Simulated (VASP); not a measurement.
# ZnS (I-4m2) in VASP: single point with HSE06

Aim: the single point of ZnS with HSE06.

Program: VASP 6.6.1. These are calculated values, not measurements. Logs are shortened: lines on timing, memory, paths and dates and some standing lists are left out, and cuts for length are marked.

**1. The cell of the first run**

It takes space group I-4m2 (No. 119, tetragonal). Conventional cell: a = 3.967 Å, b = 3.967 Å, c = 5.388 Å, α = 90.00°, β = 90.00°, γ = 90.00°. Zn (site symmetry -4m2) has 4 S at 2.40 Å within 3.2 Å. S (site symmetry -4m2) has 4 Zn at 2.40 Å within 3.2 Å.

**2. Single point, HSE06 (biaxial xy strain +4.1%)**

POSCAR

```
ZnS
1.0
    0.0000000000      2.8050821707      2.6940858343
    2.8050821707      0.0000000000      2.6940858343
    2.8050821707      2.8050821707      0.0000000000
Zn S
1 1
Direct
    0.0000000000      0.0000000000      0.0000000000
    0.2500000000      0.2500000000      0.2500000000
```

INCAR.step1

```
SYSTEM = ZnS
PREC = Accurate
ENCUT = 520
EDIFF = 1E-5
ISMEAR = 0
SIGMA = 0.01
LREAL = .False.
LASPH = .True.
NELM = 60
ALGO = Normal
ISIF = 2
LWAVE = .True.
NBANDS = 16
GGA = PE
```

INCAR.step2

```
SYSTEM = ZnS
PREC = Accurate
ENCUT = 520
EDIFF = 1E-6
ISMEAR = 0
SIGMA = 0.01
LREAL = .False.
LASPH = .True.
NELM = 60
ALGO = Normal
ISIF = 2
LWAVE = .False.
LCHARG = .True.
GGA = PE
LHFCALC = .True.
HFSCREEN = 0.2079
PRECFOCK = Normal
LELF = .True.
LVHAR = .True.
NBANDS = 16
ISTART = 1
```

KPOINTS

```
Automatic mesh
0
Gamma
  6 6 6
  0 0 0
```

Potentials or basis: VASP PAW PBE potentials, release 64 (Zn, S).

Command:

```sh
> cat potpaw_PBE.64/Zn/POTCAR potpaw_PBE.64/S/POTCAR > POTCAR
> cp INCAR.step1 INCAR
> mpirun -np 1 vasp_std > vasp.out
> cp INCAR.step2 INCAR
> mpirun -np 1 vasp_std > vasp.out
```

OUTCAR:

```text
SYSTEM = ZnS
   PREC = Accurate
   ENCUT = 520
   EDIFF = 1E-6
   ISMEAR = 0
   LREAL = .False.
   LASPH = .True.
   NELM = 60
   ISIF = 2
   GGA = PE
   LHFCALC = .True.
   HFSCREEN = 0.2079
   PRECFOCK = Normal
   ISTART = 1

 ion  position               nearest neighbor table
   1  0.000  0.000  0.000-   2 2.40   2 2.40   2 2.40   2 2.40
   2  0.250  0.250  0.250-   1 2.40   1 2.40   1 2.40   1 2.40

  LATTYP: Found a body centered tetragonal cell.
 ALAT       =     3.9669852494
 C/A-ratio  =     1.3582535174

  Lattice vectors:

 A1 = (   0.0000000000,  -2.8050821707,  -2.6940858343)
 A2 = (   0.0000000000,   2.8050821707,  -2.6940858343)
 A3 = (   2.8050821707,   0.0000000000,   2.6940858343)

Analysis of symmetry for initial positions (statically):
=====================================================================
 Subroutine PRICEL returns:
 Original cell was already a primitive cell.

 Routine SETGRP: Setting up the symmetry group for a
 body centered tetragonal supercell.

 Subroutine GETGRP returns: Found  8 space group operations
 (whereof  8 operations were pure point group operations)
 out of a pool of 16 trial point group operations.

The static configuration has the point symmetry D_2d.

Analysis of symmetry for dynamics (positions and initial velocities):
=====================================================================
 Subroutine PRICEL returns:
 Original cell was already a primitive cell.

 Routine SETGRP: Setting up the symmetry group for a
 body centered tetragonal supercell.

 Subroutine GETGRP returns: Found  8 space group operations
 (whereof  8 operations were pure point group operations)
 out of a pool of 16 trial point group operations.

The dynamic configuration has the point symmetry D_2d.

 Subroutine INISYM returns: Found  8 space group operations
 (whereof  8 operations are pure point group operations),
 and found     1 'primitive' translations

----------------------------------------------------------------------------------------

                                     Primitive cell

  volume of cell :      42.3968

  direct lattice vectors                    reciprocal lattice vectors
     0.000000000  2.805082171  2.694085834    -0.178247898  0.178247898  0.185591711
     2.805082171  0.000000000  2.694085834     0.178247898 -0.178247898  0.185591711
     2.805082171  2.805082171  0.000000000     0.178247898  0.178247898 -0.185591711

  length of vectors
     3.889290998  3.889290998  3.966985249     0.313031802  0.313031802  0.313031802

  position of ions in fractional coordinates (direct lattice)
     0.000000000  0.000000000  0.000000000
     0.250000000  0.250000000  0.250000000

  ion indices of the primitive-cell ions
   primitive index   ion index
                 1           1
                 2           2

----------------------------------------------------------------------------------------

 KPOINTS: Automatic mesh

Automatic generation of k-mesh.
 Grid dimensions read from file:
 generate k-points for:    6    6    6

 Generating k-lattice:

  Cartesian coordinates                     Fractional coordinates (reciprocal lattice)
    -0.029707983  0.029707983  0.030931952     0.166666667  0.000000000  0.000000000
     0.029707983 -0.029707983  0.030931952     0.000000000  0.166666667  0.000000000
     0.029707983  0.029707983 -0.030931952    -0.000000000 -0.000000000  0.166666667

  Length of vectors
     0.052171967  0.052171967  0.052171967

  Shift w.r.t. Gamma in fractional coordinates (k-lattice)
     0.000000000  0.000000000  0.000000000

 Subroutine IBZKPT returns following result:
 ===========================================

 Found     30 irreducible k-points:

 Following reciprocal coordinates:
            Coordinates               Weight
  0.000000  0.000000  0.000000      1.000000
  0.166667  0.000000  0.000000      8.000000
  0.333333 -0.000000  0.000000      8.000000
  0.500000  0.000000  0.000000      4.000000
  0.166667  0.166667  0.000000      2.000000
  0.333333  0.166667  0.000000      8.000000
[... 16 lines left out ...]
  0.333333  0.000000  0.333333      4.000000
  0.500000  0.000000  0.333333     16.000000
 [... further k-points ...]
   k-points           NKPTS =     30   k-points in BZ     NKDIM =    216   number of bands    NBANDS=     16
   number of dos      NEDOS =    301   number of ions     NIONS =      2
   total plane-waves  NPLWV =  27000
   dimension x,y,z NGX =    30 NGY =   30 NGZ =   30
   dimension x,y,z NGXF=    60 NGYF=   60 NGZF=   60
   ions per type =               1   1
   NGX,Y,Z   is equivalent  to a cutoff of  12.82, 12.82, 12.57 a.u.
   NGXF,Y,Z  is equivalent  to a cutoff of  25.65, 25.65, 25.14 a.u.
 SYSTEM =  ZnS
   PREC   = accura    normal or accurate (medium, high low for compatibility)
   ISTART =      1    job   : 0-new  1-cont  2-samecut
   ICHARG =      0    charge: 1-file 2-atom 10-const
   ISPIN  =      1    spin polarized calculation?
   LNONCOLLINEAR =      F non collinear calculations
   LSORBIT =      F    spin-orbit coupling
   LASPH  =      T    aspherical Exc in radial PAW
   ENCUT  =  520.0 eV  38.22 Ry    6.18 a.u.   7.23  7.23  7.38*2*pi/ulx,y,z
   NELM   =     60;   NELMIN=  2; NELMDL=  0     # of ELM steps
   EDIFF  = 0.1E-05   stopping-criterion for ELM
   LREAL  =      F    real-space projection
   EDIFFG = 0.1E-04   stopping-criterion for IOM
   NSW    =      0    number of steps for IOM
   IBRION =     -1    ionic relax: 0-MD 1-quasi-New 2-CG
   NFREE  =      0    steps in history (QN), initial steepest desc. (CG)
   ISIF   =      2    stress and relaxation
   ISYM   =      3    0-nonsym 1-usesym 2-fastsym
   POTIM  = 0.5000    time-step for ionic-motion
   TEBEG  =    0.0;   TEEND  =   0.0 temperature during run
   PSTRESS=    0.0 pullay stress
   NELECT =      18.0000    total number of electrons
   NUPDOWN=      -1.0000    fix difference up-down
   EMIN   =  10.00;   EMAX   =-10.00  energy-range for DOS
   EFERMI =   0.00;   METHOD = LEGACY
   ISMEAR =     0;   SIGMA  =   0.01  broadening in eV -4-tet -1-fermi 0-gaus
   EFERMI_NEDOS =   21; number of points for ismear=-14 and -15
   IALGO  =     38    algorithm
   IMIX   =      1    mixing-type and parameters
     AMIX     =   0.40;   BMIX     =  1.00
     AMIX_MAG =   1.60;   BMIX_MAG =  1.00
  volume/ion in A,a.u.               =      21.20       143.05
  Fermi-wavevector in a.u.,A,eV,Ry     =   1.230424  2.325164 20.598449  1.513943
  Thomas-Fermi vector in A             =   2.365273
   LORBIT       =      0    0 simple, 1 ext, 2 COOP (PROOUT), +10 PAW based schemes
   GGA     = PE    functional components
   LHFCALC =     T    Hartree Fock is set to
   PRECFOCK=normal    Normal, Fast or Accurate (Low or Medium for compatibility)
   ENCUT4O =  -1.0   cutoff for four orbital integrals eV
   NKREDX  =     1    reduce k-point grid by
   NKREDY  =     1    reduce k-point grid by
   NKREDZ  =     1    reduce k-point grid by
   AEXX    =    0.2500 exact exchange contribution
   HFSCREEN=    0.2079 screening length (either q_TF or 0.3 A-1)
   HFSCREENC=   0.2079 screening length for correlation (either q_TF or 0.3 A-1)
   ENCUTFOCK=  -1.0 apply spherical cutoff to Coloumb kernel
   IVDW    =     0    specifies the selected vdW correction
   LEPSILON=     F    determine dielectric tensor
   LRPA    =     F    only Hartree local field effects (RPA)
 non-spin polarized calculation
 Gauss-broadening in eV      SIGMA  =   0.01
  energy-cutoff  :      520.00
  volume of cell :       42.40
 maximum number of plane-waves:      1166
 NGX is ok and might be reduce to    30

 number of electron      17.9999993 magnetization

 Free energy of the ion-electron system (eV)
  ---------------------------------------------------
  ext. energy  EPLUGINS =         0.00000000
  ---------------------------------------------------
  free energy    TOTEN  =        -8.33637863 eV

  energy without entropy =       -8.33637863  energy(sigma->0) =       -8.33637863

 E-fermi :   0.9645     XC(G=0):  -7.7115

 val. band max:        0.8419253223   @ k =   0.0000   0.0000   0.0000
 cond. band min:       3.7351891391   @ k =   0.0000   0.0000   0.0000
 fundamental gap:      2.8932638168
 Fermi energy:         0.9645080637

 k-point     1 :       0.0000    0.0000    0.0000
  band No.  band energies     occupation
      1     -13.0662      2.00000
      2      -6.8838      2.00000
      3      -6.8838      2.00000
      4      -6.8668      2.00000
      5      -6.5134      2.00000
      6      -6.5093      2.00000
[... 8 lines left out ...]
     15      13.6601      0.00000
     16      14.1446      0.00000

 k-point     2 :       0.1667    0.0000    0.0000
  band No.  band energies     occupation
      1     -12.8746      2.00000
      2      -6.8571      2.00000
      3      -6.8491      2.00000
      4      -6.8312      2.00000
      5      -6.5128      2.00000
      6      -6.5122      2.00000
[... 8 lines left out ...]
     15      13.1459      0.00000
     16      14.5879      0.00000

 k-point     3 :       0.3333   -0.0000    0.0000
  band No.  band energies     occupation
      1     -12.4494      2.00000
      2      -6.8137      2.00000
      3      -6.7966      2.00000
      4      -6.6195      2.00000
      5      -6.5066      2.00000
      6      -6.4988      2.00000
[... 8 lines left out ...]
     15      13.6439      0.00000
     16      13.8963      0.00000

 k-point     4 :       0.5000    0.0000    0.0000
  band No.  band energies     occupation
      1     -12.2107      2.00000
      2      -6.7986      2.00000
      3      -6.7780      2.00000
      4      -6.5000      2.00000
      5      -6.4835      2.00000
      6      -6.3100      2.00000
[... 8 lines left out ...]
     15      15.3351      0.00000
     16      15.6973      0.00000
[... 324 lines left out ...]
 k-point    22 :      -0.3333    0.5000    0.1667
  band No.  band energies     occupation
      1     -11.9020      2.00000
      2      -6.7335      2.00000
      3      -6.6759      2.00000
      4      -6.5920      2.00000
      5      -6.4834      2.00000
      6      -6.1520      2.00000
[... 8 lines left out ...]
     15      16.1012      0.00000
     16      16.7521      0.00000

 k-point    23 :       0.3333    0.0000    0.3333
  band No.  band energies     occupation
      1     -12.2614      2.00000
      2      -6.7722      2.00000
      3      -6.7103      2.00000
      4      -6.6833      2.00000
      5      -6.5005      2.00000
      6      -6.4686      2.00000
[... 8 lines left out ...]
     15      15.2152      0.00000
     16      18.6785      0.00000

 k-point    24 :       0.5000    0.0000    0.3333
  band No.  band energies     occupation
      1     -12.0218      2.00000
      2      -6.7490      2.00000
      3      -6.6642      2.00000
      4      -6.6192      2.00000
      5      -6.4760      2.00000
      6      -6.3034      2.00000
[... 8 lines left out ...]
     15      15.7033      0.00000
     16      16.9106      0.00000

 [... further k-points ...]

------------------------ aborting loop because EDIFF is reached ----------------------------------------

  FORCE on cell =-STRESS in cart. coord.  units (eV):
  Direction    XX          YY          ZZ          XY          YZ          ZX
  --------------------------------------------------------------------------------------
  -------------------------------------------------------------------------------------
  Total       -1.2079799     -1.2079799     -0.7670792      0.0000000      0.0000000     -0.0000000
  in kB      -45.6496768    -45.6496768    -28.9879952      0.0000000      0.0000000     -0.0000000
  external PRESSURE =     -40.0957830 kB  Pullay stress =       0.0000000 kB

 VOLUME and BASIS-vectors are now :
 -----------------------------------------------------------------------------
  energy-cutoff  :      520.00
  volume of cell :       42.40
      direct lattice vectors                 reciprocal lattice vectors
     0.000000000  2.805082171  2.694085834    -0.178247898  0.178247898  0.185591711
     2.805082171  0.000000000  2.694085834     0.178247898 -0.178247898  0.185591711
     2.805082171  2.805082171  0.000000000     0.178247898  0.178247898 -0.185591711

 POSITION                                       TOTAL-FORCE (eV/Angst)
 -----------------------------------------------------------------------------------
      0.00000      0.00000      0.00000        -0.000000     -0.000000     -0.000000
      1.40254      1.40254      1.34704         0.000000      0.000000      0.000000
 -----------------------------------------------------------------------------------
    total drift:                                0.000001      0.000001      0.000012

  FREE ENERGIE OF THE ION-ELECTRON SYSTEM (eV)
  ---------------------------------------------------
  free  energy   TOTEN  =        -8.3363786335 eV

  energy  without entropy=       -8.3363786335  energy(sigma->0) =       -8.33637863
```

It took 1.7 h on 1 thread of Oxide Virtual Turin-like, shared host; peak memory 0.27 GiB.

What came out:

- Free energy: -8.3364 eV
- Pressure: -4.0 GPa
- Band gap on the k mesh: 2.89 eV

Stress tensor (GPa, compression positive):
```
-4.56  0.00  0.00
 0.00 -4.56  0.00
 0.00  0.00 -2.90
```

Levels at points of the mesh, in eV from the valence-band top:
```tsv
k point	band 5	band 6	band 7	band 8	band 9	band 10	band 11	band 12	band 13	band 14
(0.00, 0.00, 0.00)	-7.36	-7.35	-0.13	-0.13	0.00	2.89	7.62	7.62	7.63	12.64
(0.50, 0.00, 0.00)	-7.33	-7.15	-5.19	-1.00	-0.78	4.27	7.93	8.31	9.83	13.12
(0.50, 0.50, 0.00)	-7.29	-7.07	-4.55	-2.31	-2.31	4.32	4.89	12.19	13.02	13.02
(0.50, 0.00, 0.50)	-7.30	-7.13	-4.81	-2.13	-2.05	4.50	5.29	11.75	12.85	13.23
```

Caveat: the cell differs from its parent crystal (biaxial xy strain +4.1%); the cell stands under tension; the PAW data sets were made with another functional, which shifts forces and pressure a little.
